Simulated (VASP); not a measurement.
# MgF2 (Fm-3m) in VASP: G0W0 quasiparticle levels with PBE

Aim: the G0W0 quasiparticle levels of MgF2 with PBE.

Program: VASP 6.6.1. These are calculated values, not measurements. Logs are shortened: lines on timing, memory, paths and dates and some standing lists are left out, and cuts for length are marked.

## (1) The cell of the first run

The structure is cubic, space group Fm-3m (No. 225). The conventional cell has a = 4.923 Å, b = 4.923 Å, c = 4.923 Å, α = 90.00°, β = 90.00°, γ = 90.00°. Mg (site symmetry m-3m) has 8 F at 2.13 Å within 2.8 Å. Within 2.8 Å of F (site symmetry -43m) lie 4 Mg at 2.13 Å and 6 F at 2.46 Å.

## (2) G0W0 quasiparticle levels, PBE

File POSCAR:

```
MgF2
1.0
    0.0000000000      2.4613375096      2.4613375096
    2.4613375096      0.0000000000      2.4613375096
    2.4613375096      2.4613375096      0.0000000000
Mg F
1 2
Direct
    0.0000000000      0.0000000000      0.0000000000
    0.2500000000      0.2500000000      0.2500000000
    0.7500000000      0.7500000000      0.7500000000
```

File INCAR.step1:

```
SYSTEM = MgF2
  PREC = Accurate
  ENCUT = 500
  EDIFF = 1E-8
  ISMEAR = 0
  SIGMA = 0.01
  LREAL = .FALSE.
  LASPH = .TRUE.
  NELM = 100
  ALGO = Normal
  LWAVE = .TRUE.
  LCHARG = .FALSE.
  GGA = PE
```

File INCAR.step2:

```
SYSTEM = MgF2
  PREC = Accurate
  ENCUT = 500
  EDIFF = 1E-8
  ISMEAR = 0
  SIGMA = 0.01
  LREAL = .FALSE.
  LASPH = .TRUE.
  NELM = 1
  ALGO = Exact
  LWAVE = .TRUE.
  LCHARG = .FALSE.
  GGA = PE
  NBANDS = 120
  LOPTICS = .TRUE.
  ISTART = 1
```

File INCAR.step3:

```
SYSTEM = MgF2
  PREC = Accurate
  ENCUT = 500
  EDIFF = 1E-8
  ISMEAR = 0
  SIGMA = 0.01
  LREAL = .FALSE.
  LASPH = .TRUE.
  ALGO = EVGW0
  LWAVE = .FALSE.
  LCHARG = .FALSE.
  GGA = PE
  NELMGW = 1
  NBANDS = 120
  ENCUTGW = 140.0
  NOMEGA = 96
  PRECFOCK = Fast
  ISTART = 1
  NBANDSGW = 16
  OMEGAMAX = 20
```

File KPOINTS:

```
regular mesh
0
G
  4 4 4
  0 0 0
```

Potentials or basis: VASP PAW PBE potentials, release 64 (Mg_GW, F_GW).

Run with:

```console
cat potpaw_PBE.64/Mg_GW/POTCAR potpaw_PBE.64/F_GW/POTCAR > POTCAR
cp INCAR.step1 INCAR
mpirun -np 1 vasp_std > vasp.out
cp INCAR.step2 INCAR
mpirun -np 1 vasp_std > vasp.out
cp INCAR.step3 INCAR
mpirun -np 1 vasp_std > vasp.out
```

OUTCAR:

```text
SYSTEM = MgF2
   PREC = Accurate
   ENCUT = 500
   EDIFF = 1E-8
   ISMEAR = 0
   LREAL = .FALSE.
   LASPH = .TRUE.
   GGA = PE
   NELMGW = 1
   ENCUTGW = 140.0
   PRECFOCK = Fast
   ISTART = 1

 ion  position               nearest neighbor table
   1  0.000  0.000  0.000-   3 2.13   3 2.13   3 2.13   2 2.13   3 2.13   2 2.13   2 2.13   2 2.13

   2  0.250  0.250  0.250-   1 2.13   1 2.13   1 2.13   1 2.13
   3  0.750  0.750  0.750-   1 2.13   1 2.13   1 2.13   1 2.13

  LATTYP: Found a face centered cubic cell.
 ALAT       =     4.9226750192

  Lattice vectors:

 A1 = (   0.0000000000,   2.4613375096,   2.4613375096)
 A2 = (   2.4613375096,   0.0000000000,   2.4613375096)
 A3 = (   2.4613375096,   2.4613375096,   0.0000000000)

Analysis of symmetry for initial positions (statically):
=====================================================================
 Subroutine PRICEL returns:
 Original cell was already a primitive cell.

 Routine SETGRP: Setting up the symmetry group for a
 face centered cubic supercell.

 Subroutine GETGRP returns: Found 48 space group operations
 (whereof 48 operations were pure point group operations)
 out of a pool of 48 trial point group operations.

The static configuration has the point symmetry O_h .

Analysis of symmetry for dynamics (positions and initial velocities):
=====================================================================
 Subroutine PRICEL returns:
 Original cell was already a primitive cell.

 Routine SETGRP: Setting up the symmetry group for a
 face centered cubic supercell.

 Subroutine GETGRP returns: Found 48 space group operations
 (whereof 48 operations were pure point group operations)
 out of a pool of 48 trial point group operations.

The dynamic configuration has the point symmetry O_h .

 Subroutine INISYM returns: Found 48 space group operations
 (whereof 48 operations are pure point group operations),
 and found     1 'primitive' translations

----------------------------------------------------------------------------------------

                                     Primitive cell

  volume of cell :      29.8225

  direct lattice vectors                    reciprocal lattice vectors
     0.000000000  2.461337510  2.461337510    -0.203141584  0.203141584  0.203141584
     2.461337510  0.000000000  2.461337510     0.203141584 -0.203141584  0.203141584
     2.461337510  2.461337510  0.000000000     0.203141584  0.203141584 -0.203141584

  length of vectors
     3.480856888  3.480856888  3.480856888     0.351851544  0.351851544  0.351851544

  position of ions in fractional coordinates (direct lattice)
     0.000000000  0.000000000  0.000000000
     0.250000000  0.250000000  0.250000000
     0.750000000  0.750000000  0.750000000

  ion indices of the primitive-cell ions
   primitive index   ion index
                 1           1
                 2           2
                 3           3

----------------------------------------------------------------------------------------

 KPOINTS: regular mesh

Automatic generation of k-mesh.
 Grid dimensions read from file:
 generate k-points for:    4    4    4

 Generating k-lattice:

  Cartesian coordinates                     Fractional coordinates (reciprocal lattice)
    -0.050785396  0.050785396  0.050785396     0.250000000  0.000000000  0.000000000
     0.050785396 -0.050785396  0.050785396     0.000000000  0.250000000  0.000000000
     0.050785396  0.050785396 -0.050785396     0.000000000  0.000000000  0.250000000

  Length of vectors
     0.087962886  0.087962886  0.087962886

  Shift w.r.t. Gamma in fractional coordinates (k-lattice)
     0.000000000  0.000000000  0.000000000

 Subroutine IBZKPT returns following result:
 ===========================================

 Found      8 irreducible k-points:

 Following reciprocal coordinates:
            Coordinates               Weight
  0.000000  0.000000  0.000000      1.000000
  0.250000  0.000000  0.000000      8.000000
  0.500000  0.000000  0.000000      4.000000
  0.250000  0.250000  0.000000      6.000000
  0.500000  0.250000  0.000000     24.000000
 -0.250000  0.250000  0.000000     12.000000
  0.500000  0.500000  0.000000      3.000000
 -0.250000  0.500000  0.250000      6.000000
   k-points           NKPTS =      8   k-points in BZ     NKDIM =     64   number of bands    NBANDS=    120
   number of dos      NEDOS =    301   number of ions     NIONS =      3
   total plane-waves  NPLWV =  21952
   dimension x,y,z NGX =    28 NGY =   28 NGZ =   28
   dimension x,y,z NGXF=    56 NGYF=   56 NGZF=   56
   ions per type =               1   2
   NGX,Y,Z   is equivalent  to a cutoff of  13.37, 13.37, 13.37 a.u.
   NGXF,Y,Z  is equivalent  to a cutoff of  26.75, 26.75, 26.75 a.u.
 SYSTEM =  MgF2
   PREC   = accura    normal or accurate (medium, high low for compatibility)
   ISTART =      1    job   : 0-new  1-cont  2-samecut
   ICHARG =      0    charge: 1-file 2-atom 10-const
   ISPIN  =      1    spin polarized calculation?
   LNONCOLLINEAR =      F non collinear calculations
   LSORBIT =      F    spin-orbit coupling
   LASPH  =      T    aspherical Exc in radial PAW
   ENCUT  =  500.0 eV  36.75 Ry    6.06 a.u.   6.35  6.35  6.35*2*pi/ulx,y,z
   NELM   =     60;   NELMIN=  2; NELMDL=  0     # of ELM steps
   EDIFF  = 0.1E-07   stopping-criterion for ELM
   LREAL  =      F    real-space projection
   EDIFFG = 0.1E-06   stopping-criterion for IOM
   NSW    =      0    number of steps for IOM
   IBRION =     -1    ionic relax: 0-MD 1-quasi-New 2-CG
   NFREE  =      0    steps in history (QN), initial steepest desc. (CG)
   ISIF   =      0    stress and relaxation
   ISYM   =      3    0-nonsym 1-usesym 2-fastsym
   POTIM  = 0.5000    time-step for ionic-motion
   TEBEG  =    0.0;   TEEND  =   0.0 temperature during run
   PSTRESS=    0.0 pullay stress
   NELECT =      16.0000    total number of electrons
   NUPDOWN=      -1.0000    fix difference up-down
   EMIN   =  10.00;   EMAX   =-10.00  energy-range for DOS
   EFERMI =   0.00;   METHOD = LEGACY
   ISMEAR =     0;   SIGMA  =   0.01  broadening in eV -4-tet -1-fermi 0-gaus
   EFERMI_NEDOS =   21; number of points for ismear=-14 and -15
   IALGO  =     38    algorithm
   IMIX   =      4    mixing-type and parameters
     AMIX     =   0.40;   BMIX     =  1.00
     AMIX_MAG =   1.60;   BMIX_MAG =  1.00
  volume/ion in A,a.u.               =       9.94        67.08
  Fermi-wavevector in a.u.,A,eV,Ry     =   1.330251  2.513810 24.076437  1.769568
  Thomas-Fermi vector in A             =   2.459352
   LORBIT       =      0    0 simple, 1 ext, 2 COOP (PROOUT), +10 PAW based schemes
   GGA     = PE    functional components
   LHFCALC =     T    Hartree Fock is set to
   PRECFOCK=fast      Normal, Fast or Accurate (Low or Medium for compatibility)
   ENCUT4O =  -1.0   cutoff for four orbital integrals eV
   NKREDX  =     1    reduce k-point grid by
   NKREDY  =     1    reduce k-point grid by
   NKREDZ  =     1    reduce k-point grid by
   AEXX    =    1.0000 exact exchange contribution
   HFSCREEN=    0.0000 screening length (either q_TF or 0.3 A-1)
   HFSCREENC=   0.0000 screening length for correlation (either q_TF or 0.3 A-1)
   ENCUTFOCK=  -1.0 apply spherical cutoff to Coloumb kernel
   IVDW    =     0    specifies the selected vdW correction
   LEPSILON=     F    determine dielectric tensor
   LRPA    =     F    only Hartree local field effects (RPA)
   LRPAFORCE           =     F    calculate RPA forces
   ENCUTGW             = 140.0    cutoff for response function in eV
   ENCUTGWSOFT         = 112.0    soft cutoff for Coulomb kernel in GW response function in eV
   ENCUTLF             =  -1.0    cutoff for local field effects
   NELMGW              =     1    number of iterations in solving QP/BSE equation
   NELMHF              =     1    number of iterations in the inner HF iteration
   NKREDLFX            =     1    NKREDLFY  =   1   NKREDLFZ  =   1
 non-spin polarized calculation
 Gauss-broadening in eV      SIGMA  =   0.01
  energy-cutoff  :      500.00
  volume of cell :       29.82
 maximum number of plane-waves:       769
 NGX is ok and might be reduce to    28
  NGX = 14; NGY = 14; NGZ = 14
   NGX = 13   NGY = 13   NGZ = 13
 maximum number of plane-waves:       125
 NGX is ok and might be reduce to    14

 QP shifts <psi_nk| G(iteration)W_0 |psi_nk>: iteration 1
 for sc-GW calculations column KS-energies equals QP-energies in previous step
 and V_xc(KS)=  KS-energies - (<T + V_ion + V_H > + <T+V_H+V_ion>^1  + <V_x>^1)

 k-point   1 :       0.0000    0.0000    0.0000
  band No.  KS-energies  QP-energies   sigma(KS)   V_xc(KS)     V^pw_x(r,r')   Z            occupation Imag(sigma)

      1     -20.6675     -24.9362     -27.4908     -21.8842     -36.1500       0.7614       2.0000       0.9197
      2     -18.6914     -22.7932     -29.2651     -23.8861     -37.9283       0.7625       2.0000       0.8286
      3      -1.9377      -4.7277     -24.3476     -20.8731     -29.1179       0.8030       2.0000       0.0567
      4      -1.9377      -4.7277     -24.3476     -20.8731     -29.1179       0.8030       2.0000       0.0567
      5      -1.9377      -4.7277     -24.3476     -20.8731     -29.1179       0.8030       2.0000       0.0567
      6       0.1187      -2.3403     -25.8991     -22.8685     -30.5940       0.8114       2.0000       0.0475
[... 8 lines left out ...]
     15      22.5110      23.6560      -5.0111      -6.3980      -0.9565       0.8256       0.0000      -0.1671
     16      25.5015      28.3151     -10.5361     -13.9571      -6.1418       0.8224       0.0000      -0.1792

 k-point   2 :       0.2500    0.0000    0.0000
  band No.  KS-energies  QP-energies   sigma(KS)   V_xc(KS)     V^pw_x(r,r')   Z            occupation Imag(sigma)

      1     -20.3564     -24.6901     -27.7718     -22.1924     -36.4233       0.7767       2.0000       0.9450
      2     -18.9671     -22.9559     -29.0008     -23.6093     -37.6827       0.7398       2.0000       0.8281
      3      -1.9356      -4.7439     -24.0245     -20.5397     -28.7044       0.8059       2.0000       0.0552
      4      -1.7360      -4.5045     -24.3957     -20.9596     -29.1388       0.8057       2.0000       0.0554
      5      -1.7360      -4.5045     -24.3957     -20.9596     -29.1388       0.8057       2.0000       0.0554
      6      -0.8131      -3.4075     -24.2474     -21.0458     -28.6985       0.8103       2.0000       0.0477
[... 8 lines left out ...]
     15      23.6445      25.6955      -8.0387     -10.4905      -3.8283       0.8366       0.0000      -0.1975
     16      25.1517      27.2598      -7.5318      -9.9832      -3.2482       0.8600       0.0000      -0.2568

 k-point   3 :       0.5000    0.0000    0.0000
  band No.  KS-energies  QP-energies   sigma(KS)   V_xc(KS)     V^pw_x(r,r')   Z            occupation Imag(sigma)

      1     -19.6583     -23.7789     -28.3560     -22.9015     -37.0507       0.7555       2.0000       0.8964
      2     -19.6245     -23.7576     -28.3973     -22.9384     -37.0894       0.7571       2.0000       0.8941
      3      -1.8212      -4.5788     -23.4660     -20.0494     -27.9549       0.8071       2.0000       0.0519
      4      -1.6787      -4.4601     -23.5857     -20.1441     -28.0803       0.8082       2.0000       0.0521
      5      -1.1501      -3.8296     -24.6931     -21.3710     -29.3851       0.8066       2.0000       0.0536
      6      -1.1501      -3.8296     -24.6931     -21.3710     -29.3851       0.8066       2.0000       0.0536
[... 74 lines left out ...]
      1     -19.8732     -24.1188     -28.2695     -22.7489     -36.9385       0.7690       2.0000       0.9209
      2     -19.2719     -23.5268     -28.7822     -23.3498     -37.4630       0.7832       2.0000       0.8923
      3      -3.8836      -6.8923     -21.7101     -17.9094     -26.2675       0.7916       2.0000       0.0701
      4      -2.6589      -5.5424     -23.3916     -19.7678     -28.0887       0.7957       2.0000       0.0623
      5      -2.6589      -5.5424     -23.3916     -19.7678     -28.0887       0.7957       2.0000       0.0623
      6       0.4410      -1.9755     -26.2460     -23.2801     -30.9647       0.8147       2.0000       0.0484
[... 8 lines left out ...]
     15      25.2656      26.7247      -5.3571      -7.1122      -0.9921       0.8314       0.0000      -0.1685
     16      25.6898      27.7304      -7.5479      -9.9008      -3.6148       0.8673       0.0000      -0.0730

 k-point   8 :      -0.2500    0.5000    0.2500
  band No.  KS-energies  QP-energies   sigma(KS)   V_xc(KS)     V^pw_x(r,r')   Z            occupation Imag(sigma)

      1     -19.5849     -23.8155     -28.4946     -23.0242     -37.1755       0.7734       2.0000       0.9045
      2     -19.5849     -23.8155     -28.4946     -23.0242     -37.1755       0.7734       2.0000       0.9045
      3      -3.3649      -6.3032     -22.3848     -18.6803     -26.9878       0.7932       2.0000       0.0672
      4      -3.2612      -6.2378     -22.4364     -18.6997     -27.0353       0.7966       2.0000       0.0658
      5      -1.2325      -3.9335     -24.5336     -21.1888     -29.1917       0.8075       2.0000       0.0526
      6      -1.2325      -3.9335     -24.5336     -21.1888     -29.1917       0.8075       2.0000       0.0526
[... 8 lines left out ...]
     15      23.8336      26.1625      -8.4586     -11.1955      -4.3977       0.8510       0.0000      -0.1189
     16      23.8336      26.1625      -8.4586     -11.1955      -4.3977       0.8510       0.0000      -0.1189
```

It took 40 s on 1 thread of Intel Xeon 6975P-C (Granite Rapids), shared host; peak memory 0.28 GiB.

What came out:

```
Quasiparticle gap                                   : 10.34 eV
Least direct quasiparticle gap                      : 11.12 eV
Band gap of the starting levels on the mesh         : 6.46 eV
Least direct gap of the starting levels on the mesh : 7.14 eV
```

Caveat: the k points lie up to 0.55 Å⁻¹ apart; bands, screening cutoff and mesh are small and nothing is extrapolated, so the quasiparticle values aren't converged; the structure was generated, so it needn't be the stable form of MgF2.
